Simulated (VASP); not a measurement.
Here is a VASP 6.6.1 calculation.

File INCAR:

```
SYSTEM = Zn2S
PREC     = Accurate       ! precision mode
ENCUT    = 500            ! plane-wave cutoff, eV
EDIFF    = 1E-6           ! SCF threshold, eV
ISMEAR   = 0              ! smearing method
SIGMA    = 0.2            ! smearing width, eV
LREAL    = .False.        ! projectors in reciprocal space
LASPH    = .True.         ! aspherical terms in the spheres
NELM     = 120            ! most SCF steps
ALGO     = Normal         ! electronic algorithm
ISIF     = 2              ! what is computed and relaxed
LWAVE    = .False.        ! write WAVECAR
LCHARG   = .False.        ! write CHGCAR
GGA      = PE             ! functional
NBANDS   = 22             ! bands
GGA_COMPAT= .False.
```

The input KPOINTS:

```
Automatic mesh
0
Gamma
  6 6 5
  0 0 0
```

Contents of POSCAR:

```
Zn2S
1.0
    4.2238195326     -0.0000000033      0.0000000000
   -2.1119097634      3.6579350179      0.0000000000
    0.0000000000      0.0000000000      3.5097927954
Zn S
2 1
Direct
    0.3333333333      0.6666666667      0.5000000000
    0.6666666667      0.3333333333      0.5000000000
    0.0000000000      0.0000000000      0.0000000000
```

Potentials or basis: VASP PAW PBE potentials, release 64 (Zn, S).

The run is started by

```console
$ cat potpaw_PBE.64/Zn/POTCAR potpaw_PBE.64/S/POTCAR > POTCAR
$ mpirun -np 1 vasp_std > vasp.out
```

Task: Predict the band gap on the k mesh.

Result: Zero (bands 15 and 16 overlap by 3.21 eV).

Task: What does it give for the pressure?

Result: 0.5 GPa.

Stress tensor (GPa, compression positive):
```
0.67 0.00 0.00
0.00 0.67 0.00
0.00 0.00 0.18
```

The PBE single point behind this (3 atoms in its input) took 16 s (wall time) on one MPI rank of Intel Xeon (Emerald Rapids). The host was shared with other jobs, which can slow a run.
